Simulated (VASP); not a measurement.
# Mg (I4/mmm) in VASP: notebook, part 2 of 2

VASP 6.6.1.

## (3) Single point, RPBE

INCAR reads:

```
SYSTEM = Mg
PREC = Accurate
ENCUT = 600
EDIFF = 1E-6
ISMEAR = 1
SIGMA = 0.2
LREAL = .FALSE.
LASPH = .TRUE.
NELM = 120
ALGO = Normal
ISIF = 2
LWAVE = .FALSE.
LCHARG = .FALSE.
GGA = RP
NBANDS = 9
GGA_COMPAT = .FALSE.
```

KPOINTS reads:

```
regular mesh
0
G
  7 7 8
  0 0 0
```

POSCAR reads:

```
Mg
1.0
    3.6719832600      0.0000000000      0.0000000000
    0.0000000000      3.6719832600      0.0000000000
    0.0000000000      0.0000000000      3.3588080400
Mg
2
Direct
    0.0000000000      0.0000000000      0.0000000000
    0.5000000000      0.5000000000      0.5000000000
```

Potentials or basis: VASP PAW PBE potentials, release 64 (Mg).

Started as:

```bash
cat potpaw_PBE.64/Mg/POTCAR > POTCAR
mpirun -np 1 vasp_std > vasp.out
```

OUTCAR:

```text
SYSTEM = Mg
   PREC = Accurate
   ENCUT = 600
   EDIFF = 1E-6
   ISMEAR = 1
   LREAL = .FALSE.
   LASPH = .TRUE.
   NELM = 120
   ISIF = 2
   GGA = RP

 ion  position               nearest neighbor table
   1  0.000  0.000  0.000-   2 3.09   2 3.09   2 3.09   2 3.09   2 3.09   2 3.09   2 3.09   2 3.09

   2  0.500  0.500  0.500-   1 3.09   1 3.09   1 3.09   1 3.09   1 3.09   1 3.09   1 3.09   1 3.09

  LATTYP: Found a simple tetragonal cell.
 ALAT       =     3.6719832600
 C/A-ratio  =     0.9147122419

  Lattice vectors:

 A1 = (   3.6719832600,   0.0000000000,   0.0000000000)
 A2 = (   0.0000000000,   3.6719832600,   0.0000000000)
 A3 = (   0.0000000000,   0.0000000000,   3.3588080400)

Analysis of symmetry for initial positions (statically):
=====================================================================
 Subroutine PRICEL returns following result:

  LATTYP: Found a body centered tetragonal cell.
 ALAT       =     3.6719832600
 C/A-ratio  =     0.9147122419

  Lattice vectors:

 A1 = (  -1.8359916300,  -1.8359916300,  -1.6794040200)
 A2 = (   1.8359916300,   1.8359916300,  -1.6794040200)
 A3 = (   1.8359916300,  -1.8359916300,   1.6794040200)

   2 primitive cells build up your supercell.

 Routine SETGRP: Setting up the symmetry group for a
 simple tetragonal supercell.

 Subroutine GETGRP returns: Found 16 space group operations
 (whereof 16 operations were pure point group operations)
 out of a pool of 16 trial point group operations.

The static configuration has the point symmetry D_4h.

Analysis of symmetry for dynamics (positions and initial velocities):
=====================================================================
 Subroutine PRICEL returns following result:

  LATTYP: Found a body centered tetragonal cell.
 ALAT       =     3.6719832600
 C/A-ratio  =     0.9147122419

  Lattice vectors:

 A1 = (  -1.8359916300,  -1.8359916300,  -1.6794040200)
 A2 = (   1.8359916300,   1.8359916300,  -1.6794040200)
 A3 = (   1.8359916300,  -1.8359916300,   1.6794040200)

   2 primitive cells build up your supercell.

 Routine SETGRP: Setting up the symmetry group for a
 simple tetragonal supercell.

 Subroutine GETGRP returns: Found 16 space group operations
 (whereof 16 operations were pure point group operations)
 out of a pool of 16 trial point group operations.

The dynamic configuration has the point symmetry D_4h.

 Subroutine INISYM returns: Found 16 space group operations
 (whereof 16 operations are pure point group operations),
 and found     2 'primitive' translations

----------------------------------------------------------------------------------------

                                     Primitive cell

  volume of cell :      22.6442

  direct lattice vectors                    reciprocal lattice vectors
    -1.835991630 -1.835991630 -1.679404020     0.000000000 -0.272332396 -0.297724665
     1.835991630  1.835991630 -1.679404020     0.272332396  0.000000000 -0.297724665
     1.835991630 -1.835991630  1.679404020     0.272332396 -0.272332396  0.000000000

  length of vectors
     3.092269133  3.092269133  3.092269133     0.403490905  0.403490905  0.385136168

  position of ions in fractional coordinates (direct lattice)
     0.000000000  0.000000000  0.000000000

  ion indices of the primitive-cell ions
   primitive index   ion index
                 1           1
[... 34 lines left out ...]
  0.285714  0.142857  0.000000      8.000000
[... 16 lines left out ...]
  0.285714  0.000000  0.250000      8.000000
  0.428571  0.000000  0.250000      8.000000
 [... further k-points ...]
   k-points           NKPTS =     50   k-points in BZ     NKDIM =     50   number of bands    NBANDS=      9
   number of dos      NEDOS =    301   number of ions     NIONS =      2
   total plane-waves  NPLWV =  25200
   dimension x,y,z NGX =    30 NGY =   30 NGZ =   28
   dimension x,y,z NGXF=    60 NGYF=   60 NGZF=   56
   ions per type =               2
   NGX,Y,Z   is equivalent  to a cutoff of  13.58, 13.58, 13.86 a.u.
   NGXF,Y,Z  is equivalent  to a cutoff of  27.16, 27.16, 27.72 a.u.
 SYSTEM =  Mg
   PREC   = accura    normal or accurate (medium, high low for compatibility)
   ISTART =      0    job   : 0-new  1-cont  2-samecut
   ICHARG =      2    charge: 1-file 2-atom 10-const
   ISPIN  =      1    spin polarized calculation?
   LNONCOLLINEAR =      F non collinear calculations
   LSORBIT =      F    spin-orbit coupling
   LASPH  =      T    aspherical Exc in radial PAW
   ENCUT  =  600.0 eV  44.10 Ry    6.64 a.u.   7.33  7.33  6.71*2*pi/ulx,y,z
   NELM   =    120;   NELMIN=  2; NELMDL= -5     # of ELM steps
   EDIFF  = 0.1E-05   stopping-criterion for ELM
   LREAL  =      F    real-space projection
   EDIFFG = 0.1E-04   stopping-criterion for IOM
   NSW    =      0    number of steps for IOM
   IBRION =     -1    ionic relax: 0-MD 1-quasi-New 2-CG
   NFREE  =      0    steps in history (QN), initial steepest desc. (CG)
   ISIF   =      2    stress and relaxation
   ISYM   =      2    0-nonsym 1-usesym 2-fastsym
   POTIM  = 0.5000    time-step for ionic-motion
   TEBEG  =    0.0;   TEEND  =   0.0 temperature during run
   PSTRESS=    0.0 pullay stress
   NELECT =       4.0000    total number of electrons
   NUPDOWN=      -1.0000    fix difference up-down
   EMIN   =  10.00;   EMAX   =-10.00  energy-range for DOS
   EFERMI =   0.00;   METHOD = LEGACY
   ISMEAR =     1;   SIGMA  =   0.20  broadening in eV -4-tet -1-fermi 0-gaus
   EFERMI_NEDOS =   21; number of points for ismear=-14 and -15
   IALGO  =     38    algorithm
   IMIX   =      4    mixing-type and parameters
     AMIX     =   0.40;   BMIX     =  1.00
     AMIX_MAG =   1.60;   BMIX_MAG =  1.00
  volume/ion in A,a.u.               =      22.64       152.81
  Fermi-wavevector in a.u.,A,eV,Ry     =   0.729065  1.377732  7.231974  0.531535
  Thomas-Fermi vector in A             =   1.820694
   LORBIT       =      0    0 simple, 1 ext, 2 COOP (PROOUT), +10 PAW based schemes
   GGA     = RP    functional components
   LHFCALC =     F    Hartree Fock is set to
   AEXX    =    0.0000 exact exchange contribution
   IVDW    =     0    specifies the selected vdW correction
   LEPSILON=     F    determine dielectric tensor
   LRPA    =     F    only Hartree local field effects (RPA)
 non-spin polarized calculation
 Methfessel and Paxton  Order N= 1 SIGMA  =   0.20
  energy-cutoff  :      600.00
  volume of cell :       45.29
 maximum number of plane-waves:      1534
 NGX is ok and might be reduce to    30

 number of electron       4.0000000 magnetization

 Free energy of the ion-electron system (eV)
  ---------------------------------------------------
  ext. energy  EPLUGINS =         0.00000000
  ---------------------------------------------------
  free energy    TOTEN  =        -2.62098960 eV

  energy without entropy =       -2.61957210  energy(sigma->0) =       -2.62051710

 E-fermi :   2.9167     XC(G=0):  -8.4365

 val. band max:        2.8853280847   @ k =   0.4286   0.4286   0.5000
 cond. band min:       2.9248479729   @ k =   0.4286   0.1429   0.5000
 fundamental gap:      0.0395198882
 Fermi energy:         2.9167290834

 k-point     1 :       0.0000    0.0000    0.0000
  band No.  band energies     occupation
      1      -4.1751      2.00000
      2       6.0645     -0.00000
      3       6.0645     -0.00000
      4       6.3709     -0.00000
      5       6.9645      0.00000
      6       8.2370      0.00000
      7      10.9846      0.00000
      8      14.8221      0.00000
      9      16.6931      0.00000
[... 265 lines left out ...]
 k-point    24 :       0.4286    0.0000    0.2500
  band No.  band energies     occupation
      1      -1.3262      2.00000
      2       0.2091      2.00000
      3       5.0369     -0.00000
      4       6.5095     -0.00000
      5       8.5659      0.00000
      6       9.9530      0.00000
      7      10.2551      0.00000
      8      11.7322      0.00000
      9      14.5127      0.00000

 [... further k-points ...]

------------------------ aborting loop because EDIFF is reached ----------------------------------------

  FORCE on cell =-STRESS in cart. coord.  units (eV):
  Direction    XX          YY          ZZ          XY          YZ          ZX
  --------------------------------------------------------------------------------------
  -------------------------------------------------------------------------------------
  Total        0.5382224      0.5382224      0.2162416      0.0000000      0.0000000      0.0000000
  in kB       19.0408258     19.0408258      7.6500331      0.0000000      0.0000000      0.0000000
  external PRESSURE =      15.2438949 kB  Pullay stress =       0.0000000 kB

 VOLUME and BASIS-vectors are now :
 -----------------------------------------------------------------------------
  energy-cutoff  :      600.00
  volume of cell :       45.29
      direct lattice vectors                 reciprocal lattice vectors
     3.671983260  0.000000000  0.000000000     0.272332396  0.000000000  0.000000000
     0.000000000  3.671983260  0.000000000     0.000000000  0.272332396  0.000000000
     0.000000000  0.000000000  3.358808040     0.000000000  0.000000000  0.297724665

 POSITION                                       TOTAL-FORCE (eV/Angst)
 -----------------------------------------------------------------------------------
      0.00000      0.00000      0.00000         0.000000      0.000000      0.000000
      1.83599      1.83599      1.67940        -0.000000     -0.000000     -0.000000
 -----------------------------------------------------------------------------------
    total drift:                                0.000000      0.000000     -0.000000

  FREE ENERGIE OF THE ION-ELECTRON SYSTEM (eV)
  ---------------------------------------------------
  free  energy   TOTEN  =        -2.6209895996 eV

  energy  without entropy=       -2.6195720971  energy(sigma->0) =       -2.62051710
```

stdout:

```text
POSCAR found type information on POSCAR Mg
 POSCAR found :  1 types and       2 ions
 scaLAPACK will be used
 -----------------------------------------------------------------------------
|                                                                             |
|                                                                             |
|     You enforced a specific xc type in the INCAR file but a different       |
|     I HOPE YOU KNOW WHAT YOU ARE DOING!                                     |
|                                                                             |
 -----------------------------------------------------------------------------

 LDA part: xc-table for (Slater+PW92), standard interpolation
 POSCAR, INCAR and KPOINTS ok, starting setup
 FFT: planning ... GRIDC
 FFT: planning ... GRID_SOFT
 FFT: planning ... GRID
 WAVECAR not read
 entering main loop
```

It took 14 s on 1 thread of Intel Xeon Platinum 8259CL at 2.50GHz (Skylake/Cascade Lake), shared host; peak memory 0.17 GiB.

What came out:

* Free energy: -2.6210 eV
* Pressure: 1.5 GPa
* Band gap on the k mesh: zero (bands 2 and 3 overlap by 4.42 eV)

Caveat: the PAW data sets were made with another functional, which shifts forces and pressure a little.

The gap in the log of VASP goes by the Fermi energy; the results here count the filled bands.